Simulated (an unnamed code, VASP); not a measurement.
One calculation of SnSe2, two programs

Contents of INCAR:

```
SYSTEM = SnSe2
ALGO = Normal
EDIFF = 1E-6
ENCUT = 520
GGA = PE
ISIF = 2
ISMEAR = 0
LASPH = .TRUE.
LCHARG = .FALSE.
LREAL = .FALSE.
LWAVE = .FALSE.
NBANDS = 20
NELM = 100
PREC = Accurate
SIGMA = 0.05
```

The input KPOINTS:

```
k-points
0
G
  12 12 6
  0 0 0
```

Contents of POSCAR:

```
SnSe2
1.0
    3.9253287450      0.0000000000      0.0000000000
   -1.9626643725      3.3994344114      0.0000000000
    0.0000000000      0.0000000000      6.0449450000
Sn Se
1 2
Direct
    0.0000000000      0.0000000000      0.0000000000
    0.3333333333      0.6666666667      0.2500000000
    0.6666666667      0.3333333333      0.7500000000
```

Input for the unnamed code:

```yaml
crystal:
  lattice:
    - [3.925328745, 0.0, 0.0]
    - [-1.9626643725, 3.3994344114, 0.0]
    - [0.0, 0.0, 6.044945]
  atoms:
    - { symbol: Sn, position: [0.0, 0.0, 0.0] }
    - { symbol: Se, position: [0.3333333333, 0.6666666667, 0.25] }
    - { symbol: Se, position: [0.6666666667, 0.3333333333, 0.75] }
basis:
  ecutwfc: 420
kpoints:
  mp_grid: { grid: [12, 12, 6] }
hamiltonian:
  xc: pbe
scf:
  occupations: { method: gaussian, width: 0.05 }
output:
  forces: true
  stress: true
  eigenvalues: true
```

Change from the starting cell: strain +0.030 along x and y, -0.015 along z, atoms carried along.

Alike in both runs: task single point; functional PBE; k mesh 12 × 12 × 6; occupations gaussian, width 0.05 eV; no spin polarisation.

```csv
,VASP,unnamed code
version,VASP 6.6.1,unnamed code
potentials or method,"VASP PAW PBE potentials, release 64 (Sn_d, Se)","scalar-relativistic, plane waves, PAW"
plane-wave cutoff (eV),520,420
valence electrons in the cell,26,46
```

```csv
,VASP,unnamed code,unnamed code less VASP
gap on the k mesh at the Fermi level (eV),0.43,0.44,+0.010
least direct gap on the mesh (eV),0.43,0.44,+0.011
pressure (GPa),2.0,1.9,-0.07
"traceless stress, the component that is largest in VASP (GPa)",2.34,2.35,+0.003
rms of the force components (eV/Å),0.253,0.248,-0.0058
```

Atom by atom the forces differ by 0.006 eV/Å (rms over components). VASP's potentials hold 26 valence electrons a cell and the unnamed code's 46, so a difference there can come from the potentials and not from the codes.

How long it took:

|  | unnamed code | VASP |
| --- | --- | --- |
| wall time | 9.3 s | not given |
| run on | 1 thread | 1 core |
| processor | Arm Neoverse V2 | Intel Xeon Platinum 8488C (Sapphire Rapids) |
| launch command | `dft run input.yaml --threads 1 --pin off --max-ram 2560MiB --backend cpu --events-out ev --progress --plain --runs-dir out` | `mpirun -np 1 vasp_std > vasp.out` |

Each run was timed once on a shared host, so it is rough. A run may also have computed things that aren't shown. The unnamed code was a development build. These times show the scale of the cost.
